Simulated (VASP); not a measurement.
MoS2:

```
Mo S
1.0
     1.58759    0.91660    6.19394
    -1.58759    0.91660    6.19394
     0.00000   -1.83319    6.19394
Mo S
1 2
Direct
  0.99999 0.99999 0.99999
  0.41700 0.41700 0.41700
  0.24968 0.24968 0.24968
```

Base run:

| Quantity | Value |
| --- | --- |
| Program | VASP 6.6.1 |
| Functional | PBE |
| Potentials or basis | VASP PAW PBE potentials, release 64 (Mo_sv, S) |
| Cutoff | 500 eV |
| k mesh | 6 × 6 × 6 |
| Occupations | gaussian, width 0.01 eV |
| Spin | no spin polarisation |

Its results: band gap on the k mesh 0.97 eV, indirect (least direct gap 1.69 eV); pressure 2.3 GPa; largest force 0.103 eV/Å.

Task: The run is repeated on the same cell with these changes: k mesh from 6 × 6 × 6 to 8 × 8 × 8. What comes out?

Result: Band gap on the k mesh 1.06 eV, indirect (least direct gap 1.99 eV); pressure 2.3 GPa; largest force 0.098 eV/Å.

A k mesh can miss the band edges.

Of two timed runs behind this (PBE single point; inputs of 3 atoms), the shorter took 50 s of wall time and the longer 95 s, on one MPI rank of Intel Xeon 6975P-C (Granite Rapids). Launch command: `mpirun -np 1 vasp_std > vasp.out`. The hosts were shared, so the times are rough.
